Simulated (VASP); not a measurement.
# SbI (Pm-3m) in VASP: notebook

SbI is run at these levels: PBE; tasks: single point, relaxation of cell and atoms.

Everything below comes from runs of VASP 6.6.1. Logs are shortened: lines on timing, memory, paths and dates and some standing lists are left out, and cuts for length are marked.

## Step 1: The cell of the first run

The structure is cubic, space group Pm-3m (No. 221). The conventional cell has a = 4.288 Å, b = 4.288 Å, c = 4.288 Å, α = 90.00°, β = 90.00°, γ = 90.00°. Sb (site symmetry m-3m) has 8 I at 3.71 Å and 6 Sb at 4.29 Å within 4.9 Å. I (site symmetry m-3m) has 8 Sb at 3.71 Å and 6 I at 4.29 Å within 4.9 Å.

The cell was generated, and may not be a known phase.

## Step 2: Single point, PBE

The input, INCAR:

```
PREC     = Accurate       # precision mode
ENCUT    = 500            # plane-wave cutoff, eV
EDIFF    = 1E-6           # SCF threshold, eV
ISMEAR   = 0              # smearing method
SIGMA    = 0.1            # smearing width, eV
LREAL    = False          # projectors in reciprocal space
LASPH    = True           # aspherical terms in the spheres
NELM     = 120            # most SCF steps
ALGO     = Normal         # electronic algorithm
ISIF     = 2              # what is computed and relaxed
LWAVE    = False          # write WAVECAR
LCHARG   = True           # write CHGCAR
GGA      = PE             # functional
LELF     = True           # ELF
LVHAR    = True         
NBANDS   = 13             # bands
GGA_COMPAT= False
```

The input, KPOINTS:

```
regular mesh
0
Gamma
  4 4 4
```

The input, POSCAR:

```
SbI
1.0
    4.2881671300      0.0000000000      0.0000000000
    0.0000000000      4.2881671300      0.0000000000
    0.0000000000      0.0000000000      4.2881671300
Sb I
1 1
Direct
    0.5000000000      0.5000000000      0.5000000000
    0.0000000000      0.0000000000      0.0000000000
```

Potentials or basis: VASP PAW PBE potentials, release 64 (Sb, I).

Command:

```
> cat potpaw_PBE.64/Sb/POTCAR potpaw_PBE.64/I/POTCAR > POTCAR
> mpirun -np 1 vasp_std > vasp.out
```

OUTCAR:

```text
PREC = Accurate
   ENCUT = 500
   EDIFF = 1E-6
   ISMEAR = 0
   LREAL = False
   LASPH = True
   NELM = 120
   ISIF = 2
   GGA = PE

 ion  position               nearest neighbor table
   1  0.500  0.500  0.500-
   2  0.000  0.000  0.000-

  LATTYP: Found a simple cubic cell.
 ALAT       =     4.2881671300

  Lattice vectors:

 A1 = (   4.2881671300,   0.0000000000,   0.0000000000)
 A2 = (   0.0000000000,   4.2881671300,   0.0000000000)
 A3 = (   0.0000000000,   0.0000000000,   4.2881671300)

Analysis of symmetry for initial positions (statically):
=====================================================================
 Subroutine PRICEL returns:
 Original cell was already a primitive cell.

 Routine SETGRP: Setting up the symmetry group for a
 simple cubic supercell.

 Subroutine GETGRP returns: Found 48 space group operations
 (whereof 48 operations were pure point group operations)
 out of a pool of 48 trial point group operations.

The static configuration has the point symmetry O_h .

Analysis of symmetry for dynamics (positions and initial velocities):
=====================================================================
 Subroutine PRICEL returns:
 Original cell was already a primitive cell.

 Routine SETGRP: Setting up the symmetry group for a
 simple cubic supercell.

 Subroutine GETGRP returns: Found 48 space group operations
 (whereof 48 operations were pure point group operations)
 out of a pool of 48 trial point group operations.

The dynamic configuration has the point symmetry O_h .

 Subroutine INISYM returns: Found 48 space group operations
 (whereof 48 operations are pure point group operations),
 and found     1 'primitive' translations

----------------------------------------------------------------------------------------

                                     Primitive cell

  volume of cell :      78.8524

  direct lattice vectors                    reciprocal lattice vectors
     4.288167130  0.000000000  0.000000000     0.233199866  0.000000000  0.000000000
     0.000000000  4.288167130  0.000000000     0.000000000  0.233199866  0.000000000
     0.000000000  0.000000000  4.288167130     0.000000000  0.000000000  0.233199866

  length of vectors
     4.288167130  4.288167130  4.288167130     0.233199866  0.233199866  0.233199866

  position of ions in fractional coordinates (direct lattice)
     0.500000000  0.500000000  0.500000000
     0.000000000  0.000000000  0.000000000

  ion indices of the primitive-cell ions
   primitive index   ion index
                 1           1
                 2           2

----------------------------------------------------------------------------------------

 KPOINTS: regular mesh

Automatic generation of k-mesh.
 Grid dimensions read from file:
 generate k-points for:    4    4    4

 Generating k-lattice:

  Cartesian coordinates                     Fractional coordinates (reciprocal lattice)
     0.058299966  0.000000000  0.000000000     0.250000000  0.000000000  0.000000000
     0.000000000  0.058299966  0.000000000     0.000000000  0.250000000  0.000000000
     0.000000000  0.000000000  0.058299966     0.000000000  0.000000000  0.250000000

  Length of vectors
     0.058299966  0.058299966  0.058299966

  Shift w.r.t. Gamma in fractional coordinates (k-lattice)
     0.000000000  0.000000000  0.000000000

 Subroutine IBZKPT returns following result:
 ===========================================

 Found     10 irreducible k-points:

 Following reciprocal coordinates:
            Coordinates               Weight
  0.000000  0.000000  0.000000      1.000000
  0.250000  0.000000  0.000000      6.000000
  0.500000  0.000000  0.000000      3.000000
  0.250000  0.250000  0.000000     12.000000
  0.500000  0.250000  0.000000     12.000000
  0.500000  0.500000  0.000000      3.000000
  0.250000  0.250000  0.250000      8.000000
  0.500000  0.250000  0.250000     12.000000
  0.500000  0.500000  0.250000      6.000000
  0.500000  0.500000  0.500000      1.000000
   k-points           NKPTS =     10   k-points in BZ     NKDIM =     10   number of bands    NBANDS=     13
   number of dos      NEDOS =    301   number of ions     NIONS =      2
   total plane-waves  NPLWV =  32768
   dimension x,y,z NGX =    32 NGY =   32 NGZ =   32
   dimension x,y,z NGXF=    64 NGYF=   64 NGZF=   64
   ions per type =               1   1
   NGX,Y,Z   is equivalent  to a cutoff of  12.41, 12.41, 12.41 a.u.
   NGXF,Y,Z  is equivalent  to a cutoff of  24.81, 24.81, 24.81 a.u.
 SYSTEM =  unknown system
   PREC   = accura    normal or accurate (medium, high low for compatibility)
   ISTART =      0    job   : 0-new  1-cont  2-samecut
   ICHARG =      2    charge: 1-file 2-atom 10-const
   ISPIN  =      1    spin polarized calculation?
   LNONCOLLINEAR =      F non collinear calculations
   LSORBIT =      F    spin-orbit coupling
   LASPH  =      T    aspherical Exc in radial PAW
   ENCUT  =  500.0 eV  36.75 Ry    6.06 a.u.   7.82  7.82  7.82*2*pi/ulx,y,z
   NELM   =    120;   NELMIN=  2; NELMDL= -5     # of ELM steps
   EDIFF  = 0.1E-05   stopping-criterion for ELM
   LREAL  =      F    real-space projection
   EDIFFG = 0.1E-04   stopping-criterion for IOM
   NSW    =      0    number of steps for IOM
   IBRION =     -1    ionic relax: 0-MD 1-quasi-New 2-CG
   NFREE  =      0    steps in history (QN), initial steepest desc. (CG)
   ISIF   =      2    stress and relaxation
   ISYM   =      2    0-nonsym 1-usesym 2-fastsym
   POTIM  = 0.5000    time-step for ionic-motion
   TEBEG  =    0.0;   TEEND  =   0.0 temperature during run
   PSTRESS=    0.0 pullay stress
   NELECT =      12.0000    total number of electrons
   NUPDOWN=      -1.0000    fix difference up-down
   EMIN   =  10.00;   EMAX   =-10.00  energy-range for DOS
   EFERMI =   0.00;   METHOD = LEGACY
   ISMEAR =     0;   SIGMA  =   0.10  broadening in eV -4-tet -1-fermi 0-gaus
   EFERMI_NEDOS =   21; number of points for ismear=-14 and -15
   IALGO  =     38    algorithm
   IMIX   =      4    mixing-type and parameters
     AMIX     =   0.40;   BMIX     =  1.00
     AMIX_MAG =   1.60;   BMIX_MAG =  1.00
  volume/ion in A,a.u.               =      39.43       266.06
  Fermi-wavevector in a.u.,A,eV,Ry     =   0.874038  1.651692 10.394063  0.763942
  Thomas-Fermi vector in A             =   1.993513
   LORBIT       =      0    0 simple, 1 ext, 2 COOP (PROOUT), +10 PAW based schemes
   GGA     = PE    functional components
   LHFCALC =     F    Hartree Fock is set to
   AEXX    =    0.0000 exact exchange contribution
   IVDW    =     0    specifies the selected vdW correction
   LEPSILON=     F    determine dielectric tensor
   LRPA    =     F    only Hartree local field effects (RPA)
 non-spin polarized calculation
 Gauss-broadening in eV      SIGMA  =   0.10
  energy-cutoff  :      500.00
  volume of cell :       78.85
 maximum number of plane-waves:      2016
 NGX is ok and might be reduce to    32
   NGX = 15   NGY = 15   NGZ = 15

 number of electron      12.0000002 magnetization

 Free energy of the ion-electron system (eV)
  ---------------------------------------------------
  ext. energy  EPLUGINS =         0.00000000
  ---------------------------------------------------
  free energy    TOTEN  =        -4.43099737 eV

  energy without entropy =       -4.41099376  energy(sigma->0) =       -4.42099556

 E-fermi :   4.4190     XC(G=0):  -8.6160

 val. band max:        4.3900134156   @ k =   0.5000   0.2500   0.0000
 cond. band min:       4.4996912785   @ k =   0.5000   0.2500   0.2500
 fundamental gap:      0.1096778629
 Fermi energy:         4.4189927801

 k-point     1 :       0.0000    0.0000    0.0000
  band No.  band energies     occupation
      1      -8.8362      2.00000
      2      -4.3641      2.00000
      3       1.6759      2.00000
      4       1.6759      2.00000
      5       1.6759      2.00000
      6       5.9041      0.00000
      7       5.9041      0.00000
      8       5.9041      0.00000
      9       8.0148      0.00000
     10       8.0148      0.00000
     11      10.8083      0.00000
     12      13.2226      0.00000
     13      13.2226      0.00000

 k-point     2 :       0.2500    0.0000    0.0000
  band No.  band energies     occupation
      1      -8.6682      2.00000
      2      -4.5951      2.00000
      3       1.4930      2.00000
      4       1.9845      2.00000
      5       1.9845      2.00000
      6       4.2933      1.92456
      7       5.3259      0.00000
      8       5.3259      0.00000
      9       8.4866      0.00000
     10      10.0157      0.00000
     11      12.2430      0.00000
     12      12.4580      0.00000
     13      12.9869      0.00000

 k-point     3 :       0.5000    0.0000    0.0000
  band No.  band energies     occupation
      1      -8.4740      2.00000
      2      -4.8766      2.00000
      3       1.8082      2.00000
      4       2.4262      2.00000
      5       2.4262      2.00000
      6       2.7964      2.00000
      7       4.6209      0.00431
      8       4.6209      0.00431
      9       9.8232      0.00000
     10       9.9809      0.00000
     11      13.0256      0.00000
     12      13.6642      0.00000
     13      13.8655      0.00000
[... 81 lines left out ...]
 k-point     9 :       0.5000    0.5000    0.2500
  band No.  band energies     occupation
      1      -8.1939      2.00000
      2      -4.1629      2.00000
      3       0.3514      2.00000
      4       0.3514      2.00000
      5       1.7873      2.00000
      6       3.6293      2.00000
      7       3.9943      2.00000
      8       3.9943      2.00000
      9      11.0862      0.00000
     10      12.0450      0.00000
     11      12.0450      0.00000
     12      12.1876      0.00000
     13      16.3337      0.00000

 k-point    10 :       0.5000    0.5000    0.5000
  band No.  band energies     occupation
      1      -8.1124      2.00000
      2      -3.9711      2.00000
      3       1.1132      2.00000
      4       1.1132      2.00000
      5       1.1132      2.00000
      6       2.6260      2.00000
      7       2.6260      2.00000
      8       2.6260      2.00000
      9      13.7033      0.00000
     10      13.7033      0.00000
     11      13.7033      0.00000
     12      15.0446      0.00000
     13      15.0446      0.00000

------------------------ aborting loop because EDIFF is reached ----------------------------------------

  FORCE on cell =-STRESS in cart. coord.  units (eV):
  Direction    XX          YY          ZZ          XY          YZ          ZX
  --------------------------------------------------------------------------------------
  -------------------------------------------------------------------------------------
  Total       -2.4721963     -2.4721963     -2.4721963      0.0000000      0.0000000     -0.0000000
  in kB      -50.2317625    -50.2317625    -50.2317625      0.0000000      0.0000000     -0.0000000
  external PRESSURE =     -50.2317625 kB  Pullay stress =       0.0000000 kB

 VOLUME and BASIS-vectors are now :
 -----------------------------------------------------------------------------
  energy-cutoff  :      500.00
  volume of cell :       78.85
      direct lattice vectors                 reciprocal lattice vectors
     4.288167130  0.000000000  0.000000000     0.233199866  0.000000000  0.000000000
     0.000000000  4.288167130  0.000000000     0.000000000  0.233199866  0.000000000
     0.000000000  0.000000000  4.288167130     0.000000000  0.000000000  0.233199866

 POSITION                                       TOTAL-FORCE (eV/Angst)
 -----------------------------------------------------------------------------------
      2.14408      2.14408      2.14408         0.000000      0.000000      0.000000
      0.00000      0.00000      0.00000         0.000000      0.000000      0.000000
 -----------------------------------------------------------------------------------
    total drift:                                0.000000      0.000000     -0.000000

  FREE ENERGIE OF THE ION-ELECTRON SYSTEM (eV)
  ---------------------------------------------------
  free  energy   TOTEN  =        -4.4309973650 eV

  energy  without entropy=       -4.4109937638  energy(sigma->0) =       -4.42099556
```

Wall time 11 s (1 thread of Intel Xeon 8481C, shared host); peak memory 0.17 GiB.

Results:

* Free energy: -4.4310 eV
* Pressure: -5.0 GPa
* Band gap on the k mesh: zero (bands 6 and 7 overlap by 3.28 eV)

Levels at points of the mesh, in eV from the Fermi level:
```
           k point  band 4  band 5  band 6  band 7  band 8  band 9
(0.00, 0.00, 0.00)   -2.74   -2.74    1.49    1.49    1.49    3.60
(0.50, 0.00, 0.00)   -1.99   -1.99   -1.62    0.20    0.20    5.40
(0.50, 0.50, 0.00)   -4.49   -1.75    0.69    0.84    0.84    4.66
(0.50, 0.50, 0.50)   -3.31   -3.31   -1.79   -1.79   -1.79    9.28
```

Caveat: the k points lie up to 0.37 Å⁻¹ apart, too coarse for converged energies and pressures of a metal; spin-orbit coupling is left out, which moves the levels of the heavy elements.

(Continued in part 2 of 3.)

The gap in the log of VASP goes by the Fermi energy; the results here count the filled bands.